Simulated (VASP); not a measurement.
**GaBAs2: single point with LDA**

Crystal: GaBAs2.

```
B Ga As
1.0
     1.84754    1.06668    6.12991
    -1.84754    1.06668    6.12991
     0.00000   -2.13336    6.12991
B Ga As
1 1 2
Direct
  0.99812 0.99812 0.99812
  0.49930 0.49930 0.49930
  0.36688 0.36688 0.36688
  0.88570 0.88570 0.88570
```

```yaml
Program: VASP 6.6.1
Task: single point
Functional: LDA
Potentials_or_basis: VASP PAW LDA potentials, release 64 (B, Ga_d, As)
Cutoff: 500 eV
k_mesh: 4 × 4 × 4
Occupations: gaussian, width 0.01 eV
Spin: no spin polarisation
```

```json
{"Pressure": "-2.7 GPa", "Largest force": "0.138 eV/Å", "Band gap on the k mesh": "0.33 eV (least direct gap 0.35 eV)"}
```

Forces in eV/Å, atoms in the order of the input:
```
B    0.000  0.000  0.045
Ga   0.000  0.000  0.046
As   0.000  0.000 -0.138
As   0.000  0.000  0.047
```

Stress tensor (GPa, compression positive):
```
-2.15  0.00  0.00
 0.00 -2.15  0.00
 0.00  0.00 -3.79
```

Levels at points of the mesh, in eV from the valence-band top:
| k point | band 9 | band 10 | band 11 | band 12 | band 13 | band 14 | band 15 | band 16 | band 17 | band 18 |
| --- | --- | --- | --- | --- | --- | --- | --- | --- | --- | --- |
| (0.00, 0.00, 0.00) | -2.30 | -2.30 | -0.87 | 0.00 | 0.00 | 0.35 | 1.59 | 2.48 | 2.48 | 2.97 |
| (0.50, 0.00, 0.00) | -7.09 | -4.76 | -4.44 | -3.70 | -2.23 | 0.96 | 2.37 | 4.05 | 4.47 | 5.16 |
| (0.50, 0.50, 0.00) | -7.88 | -3.99 | -3.97 | -2.09 | -1.57 | 0.33 | 0.78 | 1.12 | 3.82 | 4.06 |
| (0.50, 0.50, 0.50) | -4.76 | -2.16 | -2.16 | -0.50 | -0.50 | 0.46 | 2.49 | 3.11 | 3.11 | 4.52 |

Run time: 70 s on 1 thread of Intel Xeon 8259CL, on a shared host, peak memory 0.25 GiB.

Caveat: the k points lie up to 0.50 Å⁻¹ apart. A k mesh can miss the band edges.
